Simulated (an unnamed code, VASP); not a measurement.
**TiTe2 in VASP and in the unnamed code**

```
Ti Te
1.0
     3.96585    0.00000    0.00000
    -1.98293    3.43453    0.00000
     0.00000    0.00000    6.66045
Ti Te
1 2
Direct
  0.00000 0.00000 0.00000
  0.66667 0.33333 0.26280
  0.33333 0.66667 0.73720
```

Change from the starting cell: strain +0.050 along x and y, +0.025 along z, atoms carried along.

Alike in both runs: task single point; functional PBE; k mesh 12 × 12 × 8; occupations gaussian, width 0.15 eV; no spin polarisation.

```csv
,VASP,unnamed code
version,VASP 6.6.1,unnamed code
potentials or method,"VASP PAW PBE potentials, release 64 (Ti_sv, Te)","scalar-relativistic, plane waves, PAW"
plane-wave cutoff (eV),520,420
valence electrons in the cell,24,44
```

```csv
,VASP,unnamed code,unnamed code less VASP
gap on the k mesh at the Fermi level (eV),none,none,-
pressure (GPa),-5.2,-5.2,+0.03
"traceless stress, the component that is largest in VASP (GPa)",0.74,0.74,+0.001
rms of the force components (eV/Å),0.360,0.365,+0.0050
```

Atom by atom the forces differ by 0.005 eV/Å (rms over components). A gap of «none» marks a metal or a gap that the smearing closes. With one functional, cell and mesh, what is left measures potentials, basis and numerics. VASP's potentials hold 24 valence electrons a cell and the unnamed code's 44, so a difference there can come from the potentials and not from the codes.

Neither program's run includes spin-orbit coupling.

Cost of the runs:

|  | VASP | unnamed code |
| --- | --- | --- |
| wall time | not given | 13 s |
| run on | 1 core | 1 thread |
| processor | Intel Xeon 6975P-C (Granite Rapids) | Arm Neoverse V2 |
| launch command | `mpirun -np 1 vasp_std > vasp.out` | `dft run input.yaml --threads 1 --pin off --max-ram 2560MiB --backend cpu --events-out ev --progress --plain --runs-dir out` |

Each run was timed once on a shared host, so it is rough. A time includes anything else that the run computed. The unnamed code was a development build.
